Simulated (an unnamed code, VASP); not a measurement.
# Two plane-wave programs on WC

```
W C
1.0
     2.93747    0.00000    0.00000
    -1.46874    2.54392    0.00000
     0.00000    0.00000    2.86977
W C
1 1
Direct
  0.00000 0.00000 0.00000
  0.66667 0.33333 0.50000
```

Alike in both runs: task single point; functional LDA; k mesh 10 × 10 × 9; occupations fermi-dirac, width 0.0203 eV; no spin polarisation.

|  | VASP | unnamed code |
| --- | --- | --- |
| version | VASP 6.6.1 | unnamed code |
| potentials or method | VASP PAW LDA potentials, release 64 (W_sv, C) | PAW plane waves |
| plane-wave cutoff (eV) | 600 | 420 |
| valence electrons in the cell | 18 | 18 |

VASP gave:

| Property | Result |
| --- | --- |
| pressure (GPa) | -19.5 |
| traceless stress, the component that is largest in VASP (GPa) | -3.19 |

Q: Estimate the unnamed code's values.

A: Pressure (GPa): -21.6; traceless stress, the component that is largest in VASP (GPa): -3.49.

LDA's correlation is that of Perdew and Zunger in VASP and of Perdew and Wang (1992) in the unnamed code. The unnamed code's warnings: structure snapped to symmetry.

Spin-orbit coupling is off throughout.
